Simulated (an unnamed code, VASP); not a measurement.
One calculation of ZnS, two programs

```xyz
2
Lattice="0.0239 2.6755 2.6516 2.6755 0.0239 2.6516 2.6994 2.6994 0.0000" Properties=species:S:1:pos:R:3 pbc="T T T"
Zn    0.0000    0.0000    0.0091
S     1.3497    1.3497    1.3167
```

Alike in both runs: task single point; functional PBEsol; k mesh 8 × 8 × 8; no spin polarisation.

```csv
,VASP,unnamed code
version,VASP 6.6.1,unnamed code
potentials or method,"VASP PAW PBE potentials, release 64 (Zn, S), cutoff 500 eV","scalar-relativistic, all-electron LAPW"
occupations,"gaussian, width 0.01 eV",fixed
```

```tsv
	VASP	unnamed code	unnamed code less VASP
gap on the k mesh at the Fermi level (eV)	2.10	2.10	-0.004
least direct gap on the mesh (eV)	2.10	2.10	-0.004
```

VASP's potentials were made for PBE, not for PBEsol. The unnamed code ran all-electron here, and VASP with PAW potentials.

Cost of the runs:

- unnamed code: 13 s of wall time on 4 threads of an Arm Neoverse V1, started by `dft run input.yaml --threads 4 --pin off --max-ram 10240MiB --backend cpu --events-out ev --progress --plain --runs-dir out`.

Each time is that of a single run on a host shared with other jobs, which can slow it. A run may also have computed things that aren't shown. The unnamed code was a development build.
